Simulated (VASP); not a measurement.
# Zn3SnO (P6/mmm) in VASP: a series of runs, part 2 of 2

VASP 6.6.1. The steps go on from the part before.

### 5 Single point, PBE

This run uses another cell than the first one, of 21.83 Å³/atom.

INCAR reads:

```
PREC = Accurate
ENCUT = 520
EDIFF = 1E-7
ISMEAR = 0
SIGMA = 0.1
LREAL = F
LASPH = T
NELM = 100
ALGO = Fast
ISIF = 2
LWAVE = F
LCHARG = F
GGA = PE
NBANDS = 36
```

KPOINTS reads:

```
regular mesh
0
Gamma
  12 12 10
```

POSCAR reads:

```
Zn3SnO
1.0
    5.4891655888      0.0000000000      0.0000000000
   -2.7445827944      4.7537568455      0.0000000000
    0.0000000000      0.0000000000      4.1823053087
Zn Sn O
3 1 1
Direct
    0.5000000000      0.0000000000      0.5000000000
    0.0000000000      0.5000000000      0.5000000000
    0.5000000000      0.5000000000      0.5000000000
    0.0000000000      0.0000000000      0.5000000000
    0.0000000000      0.0000000000      0.0000000000
```

Potentials or basis: VASP PAW PBE potentials, release 64 (Zn, Sn_d, O).

Started as:

```
$ cat potpaw_PBE.64/Zn/POTCAR potpaw_PBE.64/Sn_d/POTCAR potpaw_PBE.64/O/POTCAR > POTCAR
$ mpirun -np 1 vasp_std > vasp.out
```

OUTCAR:

```text
PREC = Accurate
   ENCUT = 520
   EDIFF = 1E-7
   ISMEAR = 0
   LREAL = F
   LASPH = T
   NELM = 100
   ISIF = 2
   GGA = PE

 ion  position               nearest neighbor table
   1  0.500  0.000  0.500-   4 2.74   4 2.74   2 2.74   3 2.74   3 2.74   2 2.74
   2  0.000  0.500  0.500-   3 2.74   3 2.74   4 2.74   4 2.74   1 2.74   1 2.74
   3  0.500  0.500  0.500-   2 2.74   2 2.74   4 2.74   1 2.74   1 2.74   4 2.74
   4  0.000  0.000  0.500-   5 2.09   5 2.09   1 2.74   1 2.74   3 2.74   2 2.74   2 2.74   3 2.74

   5  0.000  0.000  0.000-   4 2.09   4 2.09

  LATTYP: Found a hexagonal cell.
 ALAT       =     5.4891655888
 C/A-ratio  =     0.7619200480

  Lattice vectors:

 A1 = (   5.4891655888,   0.0000000000,   0.0000000000)
 A2 = (  -2.7445827944,   4.7537568455,   0.0000000000)
 A3 = (   0.0000000000,   0.0000000000,   4.1823053087)

Analysis of symmetry for initial positions (statically):
=====================================================================
 Subroutine PRICEL returns:
 Original cell was already a primitive cell.

 Routine SETGRP: Setting up the symmetry group for a
 hexagonal supercell.

 Subroutine GETGRP returns: Found 24 space group operations
 (whereof 24 operations were pure point group operations)
 out of a pool of 24 trial point group operations.

The static configuration has the point symmetry D_6h.

Analysis of symmetry for dynamics (positions and initial velocities):
=====================================================================
 Subroutine PRICEL returns:
 Original cell was already a primitive cell.

 Routine SETGRP: Setting up the symmetry group for a
 hexagonal supercell.

 Subroutine GETGRP returns: Found 24 space group operations
 (whereof 24 operations were pure point group operations)
 out of a pool of 24 trial point group operations.

The dynamic configuration has the point symmetry D_6h.

 Subroutine INISYM returns: Found 24 space group operations
 (whereof 24 operations are pure point group operations),
 and found     1 'primitive' translations

----------------------------------------------------------------------------------------

                                     Primitive cell

  volume of cell :     109.1337

  direct lattice vectors                    reciprocal lattice vectors
     5.489165589  0.000000000  0.000000000     0.182177051  0.105179969  0.000000000
    -2.744582794  4.753756845  0.000000000     0.000000000  0.210359939  0.000000000
     0.000000000  0.000000000  4.182305309     0.000000000  0.000000000  0.239102582

  length of vectors
     5.489165589  5.489165589  4.182305309     0.210359939  0.210359939  0.239102582

  position of ions in fractional coordinates (direct lattice)
     0.500000000  0.000000000  0.500000000
     1.000000000  0.500000000  0.500000000
     0.500000000  0.500000000  0.500000000
     0.000000000  0.000000000  0.500000000
     0.000000000  0.000000000  0.000000000

  ion indices of the primitive-cell ions
   primitive index   ion index
                 1           1
                 2           2
                 3           3
                 4           4
                 5           5

----------------------------------------------------------------------------------------

 KPOINTS: regular mesh

Automatic generation of k-mesh.
 Grid dimensions read from file:
 generate k-points for:   12   12   10

 Generating k-lattice:

  Cartesian coordinates                     Fractional coordinates (reciprocal lattice)
     0.015181421  0.008764997  0.000000000     0.083333333 -0.000000000  0.000000000
     0.000000000  0.017529995  0.000000000     0.000000000  0.083333333  0.000000000
     0.000000000  0.000000000  0.023910258     0.000000000  0.000000000  0.100000000

  Length of vectors
     0.017529995  0.017529995  0.023910258

  Shift w.r.t. Gamma in fractional coordinates (k-lattice)
     0.000000000  0.000000000  0.000000000

 Subroutine IBZKPT returns following result:
 ===========================================

 Found    114 irreducible k-points:

 Following reciprocal coordinates:
            Coordinates               Weight
  0.000000  0.000000  0.000000      1.000000
  0.083333  0.000000  0.000000      6.000000
  0.166667  0.000000  0.000000      6.000000
  0.250000 -0.000000  0.000000      6.000000
  0.333333  0.000000  0.000000      6.000000
  0.416667 -0.000000  0.000000      6.000000
[... 16 lines left out ...]
  0.250000 -0.000000  0.100000     12.000000
  0.333333  0.000000  0.100000     12.000000
 [... further k-points ...]
   k-points           NKPTS =    114   k-points in BZ     NKDIM =    114   number of bands    NBANDS=     36
   number of dos      NEDOS =    301   number of ions     NIONS =      5
   total plane-waves  NPLWV =  56448
   dimension x,y,z NGX =    42 NGY =   42 NGZ =   32
   dimension x,y,z NGXF=    84 NGYF=   84 NGZF=   64
   ions per type =               3   1   1
   NGX,Y,Z   is equivalent  to a cutoff of  12.72, 12.72, 12.72 a.u.
   NGXF,Y,Z  is equivalent  to a cutoff of  25.44, 25.44, 25.44 a.u.
 SYSTEM =  unknown system
   PREC   = accura    normal or accurate (medium, high low for compatibility)
   ISTART =      0    job   : 0-new  1-cont  2-samecut
   ICHARG =      2    charge: 1-file 2-atom 10-const
   ISPIN  =      1    spin polarized calculation?
   LNONCOLLINEAR =      F non collinear calculations
   LSORBIT =      F    spin-orbit coupling
   LASPH  =      T    aspherical Exc in radial PAW
   ENCUT  =  520.0 eV  38.22 Ry    6.18 a.u.  10.21 10.21  7.78*2*pi/ulx,y,z
   NELM   =    100;   NELMIN=  2; NELMDL= -5     # of ELM steps
   EDIFF  = 0.1E-06   stopping-criterion for ELM
   LREAL  =      F    real-space projection
   EDIFFG = 0.1E-05   stopping-criterion for IOM
   NSW    =      0    number of steps for IOM
   IBRION =     -1    ionic relax: 0-MD 1-quasi-New 2-CG
   NFREE  =      0    steps in history (QN), initial steepest desc. (CG)
   ISIF   =      2    stress and relaxation
   ISYM   =      2    0-nonsym 1-usesym 2-fastsym
   POTIM  = 0.5000    time-step for ionic-motion
   TEBEG  =    0.0;   TEEND  =   0.0 temperature during run
   PSTRESS=    0.0 pullay stress
   NELECT =      56.0000    total number of electrons
   NUPDOWN=      -1.0000    fix difference up-down
   EMIN   =  10.00;   EMAX   =-10.00  energy-range for DOS
   EFERMI =   0.00;   METHOD = LEGACY
   ISMEAR =     0;   SIGMA  =   0.10  broadening in eV -4-tet -1-fermi 0-gaus
   EFERMI_NEDOS =   21; number of points for ismear=-14 and -15
   IALGO  =     68    algorithm
   IMIX   =      4    mixing-type and parameters
     AMIX     =   0.40;   BMIX     =  1.00
     AMIX_MAG =   1.60;   BMIX_MAG =  1.00
  volume/ion in A,a.u.               =      21.83       147.29
  Fermi-wavevector in a.u.,A,eV,Ry     =   1.310643  2.476757 23.371894  1.717786
  Thomas-Fermi vector in A             =   2.441159
   LORBIT       =      0    0 simple, 1 ext, 2 COOP (PROOUT), +10 PAW based schemes
   GGA     = PE    functional components
   LHFCALC =     F    Hartree Fock is set to
   AEXX    =    0.0000 exact exchange contribution
   IVDW    =     0    specifies the selected vdW correction
   LEPSILON=     F    determine dielectric tensor
   LRPA    =     F    only Hartree local field effects (RPA)
 non-spin polarized calculation
 RMM-DIIS sequential band-by-band and
 Gauss-broadening in eV      SIGMA  =   0.10
  energy-cutoff  :      520.00
  volume of cell :      109.13
 maximum number of plane-waves:      2976
 NGX is ok and might be reduce to    42

 number of electron      55.9999968 magnetization

 Free energy of the ion-electron system (eV)
  ---------------------------------------------------
  ext. energy  EPLUGINS =         0.00000000
  ---------------------------------------------------
  free energy    TOTEN  =       -12.12048985 eV

  energy without entropy =      -12.11455893  energy(sigma->0) =      -12.11752439

 E-fermi :   2.3864     XC(G=0):  -9.2204

 val. band max:        2.3824670263   @ k =   0.3333   0.1667   0.5000
 cond. band min:       2.3992949925   @ k =   0.3333   0.0000   0.5000
 fundamental gap:      0.0168279662
 Fermi energy:         2.3863828384

 k-point     1 :       0.0000    0.0000    0.0000
  band No.  band energies     occupation
      1     -19.3308      2.00000
      2     -19.0727      2.00000
      3     -19.0727      2.00000
      4     -18.8908      2.00000
      5     -18.8908      2.00000
      6     -14.5535      2.00000
[... 28 lines left out ...]
     35       9.5541      0.00000
     36      12.0351      0.00000
[... 866 lines left out ...]
      6     -14.5717      2.00000
[... 28 lines left out ...]
     35       8.8359      0.00000
     36       8.9838      0.00000

 [... further k-points ...]
[... 5 lines left out ...]
  --------------------------------------------------------------------------------------
  -------------------------------------------------------------------------------------
  Total        0.0611333      0.0611333      0.1885322      0.0000000     -0.0000000      0.0000000
  in kB        0.8974895      0.8974895      2.7678156      0.0000000     -0.0000000      0.0000000
  external PRESSURE =       1.5209315 kB  Pullay stress =       0.0000000 kB

 VOLUME and BASIS-vectors are now :
 -----------------------------------------------------------------------------
  energy-cutoff  :      520.00
  volume of cell :      109.13
      direct lattice vectors                 reciprocal lattice vectors
     5.489165589  0.000000000  0.000000000     0.182177051  0.105179969  0.000000000
    -2.744582794  4.753756845  0.000000000     0.000000000  0.210359939  0.000000000
     0.000000000  0.000000000  4.182305309     0.000000000  0.000000000  0.239102582

 POSITION                                       TOTAL-FORCE (eV/Angst)
 -----------------------------------------------------------------------------------
      2.74458      0.00000      2.09115         0.000000      0.000000      0.000000
     -1.37229      2.37688      2.09115         0.000000      0.000000      0.000000
      1.37229      2.37688      2.09115        -0.000000      0.000000      0.000000
      0.00000      0.00000      2.09115         0.000000      0.000000      0.000000
      0.00000      0.00000      0.00000         0.000000      0.000000      0.000000
 -----------------------------------------------------------------------------------
    total drift:                                0.000000     -0.000000     -0.000000

  FREE ENERGIE OF THE ION-ELECTRON SYSTEM (eV)
  ---------------------------------------------------
  free  energy   TOTEN  =       -12.1204898470 eV

  energy  without entropy=      -12.1145589278  energy(sigma->0) =      -12.11752439
```

It took 9.6 min on 1 thread of Oxide Virtual Turin-like, shared host; peak memory 0.49 GiB.

What came out:

* Free energy: -12.1205 eV
* Pressure: 0.2 GPa
* Band gap on the k mesh: zero (bands 28 and 29 overlap by 2.29 eV)

Stress tensor (GPa, compression positive):
```
0.09 0.00 0.00
0.00 0.09 0.00
0.00 0.00 0.28
```

Caveat: spin-orbit coupling is left out, which moves the levels of the heavy elements.

### 6 The runs side by side

| task | cell | k mesh | cutoff (eV) | gap on the mesh (eV) | pressure (GPa) |
| --- | --- | --- | --- | --- | --- |
| single point | a = 4.203, b = 4.203, c = 5.160 Å, angles 90.0, 90.0, 120.0°, 5 atoms | 6 × 6 × 4 | 600 | none | 97.4 |
| single point | a = 5.500, b = 5.500, c = 4.171 Å, angles 90.0, 90.0, 120.0°, 5 atoms | 6 × 6 × 4 | 520 | none | 0.2 |
| relaxation of cell and atoms | relaxed from a = 4.203, b = 4.203, c = 5.160 Å, angles 90.0, 90.0, 120.0°, 5 atoms | 6 × 6 × 4 | 600 | none | 0.0 |
| single point | a = 5.489, b = 5.489, c = 4.182 Å, angles 90.0, 90.0, 120.0°, 5 atoms | 12 × 12 × 10 | 520 | none | 0.2 |

Alike in all rows: level PBE; potentials or basis VASP PAW PBE potentials, release 64 (Zn, Sn_d, O); no spin polarisation; smearing gaussian 0.1 eV.

Caveats: some runs use coarse meshes; spin-orbit coupling is left out, which moves the levels of the heavy elements; the stress differs along the axes, from -19 to 156 GPa (at least some runs); the volume moved by over 15 % at a fixed basis, so the end points are rough (at least some runs).

Absolute energies hang on the potentials; compare differences alone.

The gap in the log of VASP goes by the Fermi energy; the results here count the filled bands.